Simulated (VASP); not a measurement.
# Ag (Fm-3m) in VASP: notebook

Ag is run at these levels: LDA; tasks: single point, relaxation of cell and atoms.

Everything below comes from runs of VASP 6.6.1. Logs are shortened: lines on timing, memory, paths and dates and some standing lists are left out, and cuts for length are marked.

## (1) The cell of the first run

The structure is cubic, space group Fm-3m (No. 225). The conventional cell has a = 4.002 Å, b = 4.002 Å, c = 4.002 Å, α = 90.00°, β = 90.00°, γ = 90.00°. Ag (site symmetry m-3m) has 12 Ag at 2.83 Å within 3.7 Å.

## (2) Single point, LDA

Input file INCAR:

```
SYSTEM = Ag
PREC = Accurate
ENCUT = 500
EDIFF = 1E-6
ISMEAR = 0
SIGMA = 0.1
LREAL = .False.
LASPH = .True.
NELM = 120
ALGO = Normal
ISIF = 2
LWAVE = .False.
LCHARG = .False.
GGA = CA
NBANDS = 12
GGA_COMPAT = .False.
```

Input file KPOINTS:

```
Automatic mesh
0
Gamma
  16 16 16
  0 0 0
```

Input file POSCAR:

```
Ag
1.0
    0.0000000000      2.0009086783      2.0009086783
    2.0009086783      0.0000000000      2.0009086783
    2.0009086783      2.0009086783      0.0000000000
Ag
1
Direct
    0.0000000000      0.0000000000      0.0000000000
```

Potentials or basis: VASP PAW LDA potentials, release 64 (Ag).

Command:

```sh
$ cat potpaw_LDA.64/Ag/POTCAR > POTCAR
$ mpirun -np 1 vasp_std > vasp.out
```

OUTCAR:

```text
SYSTEM = Ag
   PREC = Accurate
   ENCUT = 500
   EDIFF = 1E-6
   ISMEAR = 0
   LREAL = .False.
   LASPH = .True.
   NELM = 120
   ISIF = 2
   GGA = CA

 ion  position               nearest neighbor table
   1  0.000  0.000  0.000-

  LATTYP: Found a face centered cubic cell.
 ALAT       =     4.0018173566

  Lattice vectors:

 A1 = (   0.0000000000,   2.0009086783,   2.0009086783)
 A2 = (   2.0009086783,   0.0000000000,   2.0009086783)
 A3 = (   2.0009086783,   2.0009086783,   0.0000000000)

Analysis of symmetry for initial positions (statically):
=====================================================================
 Subroutine PRICEL returns:
 Original cell was already a primitive cell.

 Routine SETGRP: Setting up the symmetry group for a
 face centered cubic supercell.

 Subroutine GETGRP returns: Found 48 space group operations
 (whereof 48 operations were pure point group operations)
 out of a pool of 48 trial point group operations.

The static configuration has the point symmetry O_h .

Analysis of symmetry for dynamics (positions and initial velocities):
=====================================================================
 Subroutine PRICEL returns:
 Original cell was already a primitive cell.

 Routine SETGRP: Setting up the symmetry group for a
 face centered cubic supercell.

 Subroutine GETGRP returns: Found 48 space group operations
 (whereof 48 operations were pure point group operations)
 out of a pool of 48 trial point group operations.

The dynamic configuration has the point symmetry O_h .

 Subroutine INISYM returns: Found 48 space group operations
 (whereof 48 operations are pure point group operations),
 and found     1 'primitive' translations

----------------------------------------------------------------------------------------

                                     Primitive cell

  volume of cell :      16.0218

  direct lattice vectors                    reciprocal lattice vectors
     0.000000000  2.000908678  2.000908678    -0.249886467  0.249886467  0.249886467
     2.000908678  0.000000000  2.000908678     0.249886467 -0.249886467  0.249886467
     2.000908678  2.000908678  0.000000000     0.249886467  0.249886467 -0.249886467

  length of vectors
     2.829712190  2.829712190  2.829712190     0.432816057  0.432816057  0.432816057

  position of ions in fractional coordinates (direct lattice)
     0.000000000  0.000000000  0.000000000

  ion indices of the primitive-cell ions
   primitive index   ion index
                 1           1

----------------------------------------------------------------------------------------

 KPOINTS: Automatic mesh

Automatic generation of k-mesh.
 Grid dimensions read from file:
 generate k-points for:   16   16   16

 Generating k-lattice:

  Cartesian coordinates                     Fractional coordinates (reciprocal lattice)
    -0.015617904  0.015617904  0.015617904     0.062500000  0.000000000  0.000000000
     0.015617904 -0.015617904  0.015617904     0.000000000  0.062500000  0.000000000
     0.015617904  0.015617904 -0.015617904     0.000000000  0.000000000  0.062500000

  Length of vectors
     0.027051004  0.027051004  0.027051004

  Shift w.r.t. Gamma in fractional coordinates (k-lattice)
     0.000000000  0.000000000  0.000000000

 Subroutine IBZKPT returns following result:
 ===========================================

 Found    145 irreducible k-points:

 Following reciprocal coordinates:
            Coordinates               Weight
  0.000000  0.000000  0.000000      1.000000
  0.062500  0.000000  0.000000      8.000000
  0.125000  0.000000  0.000000      8.000000
  0.187500  0.000000  0.000000      8.000000
  0.250000  0.000000  0.000000      8.000000
  0.312500  0.000000  0.000000      8.000000
[... 16 lines left out ...]
 -0.125000  0.062500  0.000000     24.000000
 -0.062500  0.062500  0.000000     12.000000
 [... further k-points ...]
   k-points           NKPTS =    145   k-points in BZ     NKDIM =    145   number of bands    NBANDS=     12
   number of dos      NEDOS =    301   number of ions     NIONS =      1
   total plane-waves  NPLWV =  13824
   dimension x,y,z NGX =    24 NGY =   24 NGZ =   24
   dimension x,y,z NGXF=    48 NGYF=   48 NGZF=   48
   ions per type =               1
   NGX,Y,Z   is equivalent  to a cutoff of  14.10, 14.10, 14.10 a.u.
   NGXF,Y,Z  is equivalent  to a cutoff of  28.20, 28.20, 28.20 a.u.
 SYSTEM =  Ag
   PREC   = accura    normal or accurate (medium, high low for compatibility)
   ISTART =      0    job   : 0-new  1-cont  2-samecut
   ICHARG =      2    charge: 1-file 2-atom 10-const
   ISPIN  =      1    spin polarized calculation?
   LNONCOLLINEAR =      F non collinear calculations
   LSORBIT =      F    spin-orbit coupling
   LASPH  =      T    aspherical Exc in radial PAW
   ENCUT  =  500.0 eV  36.75 Ry    6.06 a.u.   5.16  5.16  5.16*2*pi/ulx,y,z
   NELM   =    120;   NELMIN=  2; NELMDL= -5     # of ELM steps
   EDIFF  = 0.1E-05   stopping-criterion for ELM
   LREAL  =      F    real-space projection
   EDIFFG = 0.1E-04   stopping-criterion for IOM
   NSW    =      0    number of steps for IOM
   IBRION =     -1    ionic relax: 0-MD 1-quasi-New 2-CG
   NFREE  =      0    steps in history (QN), initial steepest desc. (CG)
   ISIF   =      2    stress and relaxation
   ISYM   =      2    0-nonsym 1-usesym 2-fastsym
   POTIM  = 0.5000    time-step for ionic-motion
   TEBEG  =    0.0;   TEEND  =   0.0 temperature during run
   PSTRESS=    0.0 pullay stress
   NELECT =      11.0000    total number of electrons
   NUPDOWN=      -1.0000    fix difference up-down
   EMIN   =  10.00;   EMAX   =-10.00  energy-range for DOS
   EFERMI =   0.00;   METHOD = LEGACY
   ISMEAR =     0;   SIGMA  =   0.10  broadening in eV -4-tet -1-fermi 0-gaus
   EFERMI_NEDOS =   21; number of points for ismear=-14 and -15
   IALGO  =     38    algorithm
   IMIX   =      4    mixing-type and parameters
     AMIX     =   0.40;   BMIX     =  1.00
     AMIX_MAG =   1.60;   BMIX_MAG =  1.00
  volume/ion in A,a.u.               =      16.02       108.12
  Fermi-wavevector in a.u.,A,eV,Ry     =   1.444226  2.729191 28.378874  2.085788
  Thomas-Fermi vector in A             =   2.562545
   LORBIT       =      0    0 simple, 1 ext, 2 COOP (PROOUT), +10 PAW based schemes
   GGA     = CA    functional components
   LHFCALC =     F    Hartree Fock is set to
   AEXX    =    0.0000 exact exchange contribution
   IVDW    =     0    specifies the selected vdW correction
   LEPSILON=     F    determine dielectric tensor
   LRPA    =     F    only Hartree local field effects (RPA)
 non-spin polarized calculation
 Gauss-broadening in eV      SIGMA  =   0.10
  energy-cutoff  :      500.00
  volume of cell :       16.02
 maximum number of plane-waves:       419
 NGX is ok and might be reduce to    24

 number of electron      11.0000002 magnetization

 Free energy of the ion-electron system (eV)
  ---------------------------------------------------
  ext. energy  EPLUGINS =         0.00000000
  ---------------------------------------------------
  free energy    TOTEN  =        -3.78382590 eV

  energy without entropy =       -3.78220967  energy(sigma->0) =       -3.78301779

 E-fermi :   9.0084     XC(G=0): -12.9531

 val. band max:        8.9794002299   @ k =   0.4375   0.3750   0.0000
 cond. band min:       9.0238749020   @ k =   0.5000   0.1875   0.0625
 fundamental gap:      0.0444746721
 Fermi energy:         9.0084150271

 k-point     1 :       0.0000    0.0000    0.0000
  band No.  band energies     occupation
      1       0.7557      2.00000
      2       4.0434      2.00000
      3       4.0434      2.00000
      4       4.0434      2.00000
      5       5.2200      2.00000
      6       5.2200      2.00000
      7      25.1895      0.00000
      8      29.0672      0.00000
      9      29.0672      0.00000
     10      29.0672      0.00000
     11      34.2456      0.00000
     12      35.6673      0.00000

 k-point     2 :       0.0625    0.0000    0.0000
  band No.  band energies     occupation
      1       0.8843      2.00000
      2       4.0106      2.00000
      3       4.0813      2.00000
      4       4.0813      2.00000
      5       5.2049      2.00000
      6       5.2049      2.00000
      7      25.2444      0.00000
      8      28.0659      0.00000
      9      29.1467      0.00000
     10      29.1467      0.00000
     11      34.3745      0.00000
     12      35.4556      0.00000

 k-point     3 :       0.1250    0.0000    0.0000
  band No.  band energies     occupation
      1       1.2516      2.00000
      2       3.9395      2.00000
      3       4.1755      2.00000
      4       4.1755      2.00000
      5       5.1793      2.00000
      6       5.1793      2.00000
      7      24.9534      0.00000
      8      26.4996      0.00000
      9      29.3448      0.00000
     10      29.3448      0.00000
     11      33.2690      0.00000
     12      34.7791      0.00000
[... 286 lines left out ...]
 k-point    23 :      -0.1250    0.0625    0.0000
  band No.  band energies     occupation
      1       1.5229      2.00000
      2       3.8547      2.00000
      3       4.2432      2.00000
      4       4.2704      2.00000
      5       5.0529      2.00000
      6       5.3010      2.00000
      7      24.5708      0.00000
      8      25.8992      0.00000
      9      28.4101      0.00000
     10      30.3759      0.00000
     11      32.0528      0.00000
     12      34.8382      0.00000

 k-point    24 :      -0.0625    0.0625    0.0000
  band No.  band energies     occupation
      1       1.0936      2.00000
      2       3.9442      2.00000
      3       4.1332      2.00000
      4       4.1645      2.00000
      5       5.1285      2.00000
      6       5.2422      2.00000
      7      25.2805      0.00000
      8      27.1131      0.00000
      9      28.5300      0.00000
     10      29.7064      0.00000
     11      33.5004      0.00000
     12      35.4163      0.00000

 [... further k-points ...]

------------------------ aborting loop because EDIFF is reached ----------------------------------------

  FORCE on cell =-STRESS in cart. coord.  units (eV):
  Direction    XX          YY          ZZ          XY          YZ          ZX
  --------------------------------------------------------------------------------------
  -------------------------------------------------------------------------------------
  Total        0.0123175      0.0123175      0.0123175     -0.0000000      0.0000000      0.0000000
  in kB        1.2317470      1.2317470      1.2317470     -0.0000000      0.0000000      0.0000000
  external PRESSURE =       1.2317470 kB  Pullay stress =       0.0000000 kB

 VOLUME and BASIS-vectors are now :
 -----------------------------------------------------------------------------
  energy-cutoff  :      500.00
  volume of cell :       16.02
      direct lattice vectors                 reciprocal lattice vectors
     0.000000000  2.000908678  2.000908678    -0.249886467  0.249886467  0.249886467
     2.000908678  0.000000000  2.000908678     0.249886467 -0.249886467  0.249886467
     2.000908678  2.000908678  0.000000000     0.249886467  0.249886467 -0.249886467

 POSITION                                       TOTAL-FORCE (eV/Angst)
 -----------------------------------------------------------------------------------
      0.00000      0.00000      0.00000        -0.000000      0.000000      0.000000
 -----------------------------------------------------------------------------------
    total drift:                               -0.000000      0.000000      0.000000

  FREE ENERGIE OF THE ION-ELECTRON SYSTEM (eV)
  ---------------------------------------------------
  free  energy   TOTEN  =        -3.7838259021 eV

  energy  without entropy=       -3.7822096725  energy(sigma->0) =       -3.78301779
```

Run time: 23 s. Hardware: 1 thread of Intel Xeon (Emerald Rapids), shared host; peak memory 0.15 GiB.

What came out:

```
Free energy            : -3.7838 eV
Pressure               : 0.1 GPa
Band gap on the k mesh : zero (an odd number of electrons rules out a gap without spin polarisation)
```

## (3) Relaxation of cell and atoms, LDA

This run uses another cell than the first one, of 16.11 Å³/atom.

Input file INCAR:

```
SYSTEM = Ag
  PREC = Accurate
  ENCUT = 500
  EDIFF = 1E-7
  ISMEAR = 0
  SIGMA = 0.1
  LREAL = .FALSE.
  LASPH = .TRUE.
  NELM = 120
  ALGO = Normal
  ISIF = 3
  LWAVE = .FALSE.
  LCHARG = .FALSE.
  GGA = CA
  IBRION = 2
  NSW = 100
  EDIFFG = -0.002
  GGA_COMPAT = .FALSE.
  NELMIN = 4
```

Input file KPOINTS:

```
Automatic mesh
0
G
  16 16 16
  0 0 0
```

Input file POSCAR:

```
Ag
1.0
    0.0000000000      2.0046159250      2.0046159250
    2.0046159250      0.0000000000      2.0046159250
    2.0046159250      2.0046159250      0.0000000000
Ag
1
Direct
    0.0000000000      0.0000000000      0.0000000000
```

Potentials or basis: VASP PAW LDA potentials, release 64 (Ag).

Command:

```sh
$ cat potpaw_LDA.64/Ag/POTCAR > POTCAR
$ mpirun -np 1 vasp_std > vasp.out
```

Wall time 17 s (1 thread of Intel Xeon 8481C, shared host); peak memory 0.14 GiB.

Results (log left out):

* Free energy: -3.7839 eV
* Relaxed volume: 16.04 Å³/atom
* Relaxed cell: a = 2.831 Å, b = 2.831 Å, c = 2.831 Å, α = 60.00°, β = 60.00°, γ = 60.00°
* Space group after relaxing (to 0.1 Å): Fm-3m (No. 225)
* Energy gained by relaxing: 0.1 meV/atom
* Ionic steps: 3
* Pressure after relaxing: 0.0 GPa
* Band gap on the k mesh: zero (an odd number of electrons rules out a gap without spin polarisation)

The path:
```
step  energy change (eV)  largest force (eV/Å)  pressure (GPa)  volume (Å³)
   1              0.0000                0.0000           -0.63        16.11
   2              0.0000                0.0000            0.56        15.96
   3             -0.0001                0.0000            0.00        16.04
```

Final structure:
```
CELL_PARAMETERS angstrom
0.00000 2.00161 2.00161
2.00161 0.00000 2.00161
2.00161 2.00161 0.00000
ATOMIC_POSITIONS crystal
Ag 0.00000 0.00000 0.00000
```

Levels at points of the mesh, in eV from the Fermi level:
```tsv
k point	band 2	band 3	band 4	band 5	band 6	band 7	band 8	band 9
(0.00, 0.00, 0.00)	-4.96	-4.96	-4.96	-3.79	-3.79	16.18	20.05	20.05
(0.50, 0.00, 0.00)	-4.98	-4.98	-2.89	-2.89	-0.56	3.97	15.44	18.40
(0.50, 0.50, 0.00)	-6.64	-2.92	-2.66	-2.66	1.53	7.26	10.91	10.91
```

LDA usually gives volumes a few per cent too small. Zero-point motion and thermal expansion aren't in these numbers.

## (4) Single point, LDA

Input file INCAR:

```
SYSTEM = Ag
PREC     = Accurate       ! precision mode
ENCUT    = 500            ! plane-wave cutoff, eV
EDIFF    = 1E-6           ! SCF threshold, eV
ISMEAR   = -1             ! smearing method
SIGMA    = 0.15           ! smearing width, eV
LREAL    = .FALSE.        ! projectors in reciprocal space
LASPH    = .TRUE.         ! aspherical terms in the spheres
NELM     = 120            ! most SCF steps
ALGO     = Normal         ! electronic algorithm
ISIF     = 2              ! what is computed and relaxed
LWAVE    = .FALSE.        ! write WAVECAR
LCHARG   = .FALSE.        ! write CHGCAR
NBANDS   = 12             ! bands
GGA_COMPAT= .FALSE.
```

Input file KPOINTS:

```
regular mesh
0
G
  16 16 16
  0 0 0
```

Input file POSCAR:

```
Ag
1.0
    0.0000000000      2.0011763467      2.0011763467
    2.0011763467      0.0000000000      2.0011763467
    2.0011763467      2.0011763467      0.0000000000
Ag
1
Direct
    0.0000000000      0.0000000000      0.0000000000
```

Command:

```sh
$ cat potpaw_LDA.64/Ag/POTCAR > POTCAR
$ mpirun -np 1 vasp_std > vasp.out
```

It took 20 s on 1 thread of Intel Xeon 8481C, shared host; peak memory 0.15 GiB.

The run converged. Its results:

- Free energy: -3.7923 eV
- Pressure: 0.1 GPa
- Band gap on the k mesh: zero (an odd number of electrons rules out a gap without spin polarisation)

Levels at points of the mesh, in eV from the Fermi level:
| k point | band 3 | band 4 | band 5 | band 6 | band 7 | band 8 | band 9 | band 10 |
| --- | --- | --- | --- | --- | --- | --- | --- | --- |
| (0.00, 0.00, 0.00) | -5.00 | -5.00 | -3.83 | -3.83 | 16.14 | 20.02 | 20.02 | 20.02 |
| (0.50, 0.00, 0.00) | -5.03 | -2.93 | -2.93 | -0.60 | 3.94 | 15.41 | 18.37 | 18.37 |
| (0.50, 0.50, 0.00) | -2.96 | -2.70 | -2.70 | 1.49 | 7.22 | 10.88 | 10.88 | 18.02 |

## (5) Summary

| task | cell | smearing | gap on the mesh (eV) | pressure (GPa) |
| --- | --- | --- | --- | --- |
| single point | a = 2.830 Å, angles 60.0°, 1 atom | gaussian 0.1 eV | none | 0.1 |
| relaxation of cell and atoms | relaxed from a = 2.835 Å, angles 60.0°, 1 atom | gaussian 0.1 eV | none | 0.0 |
| single point | a = 2.830 Å, angles 60.0°, 1 atom | fermi-dirac 0.15 eV | none | 0.1 |

Alike in all rows: level LDA; potentials or basis VASP PAW LDA potentials, release 64 (Ag); no spin polarisation; k mesh 16 × 16 × 16; cutoff (eV) 500.

Total energies depend on the potentials used, so only differences within one code and one set of settings carry meaning.

The gap in the log of VASP goes by the Fermi energy; the results here count the filled bands.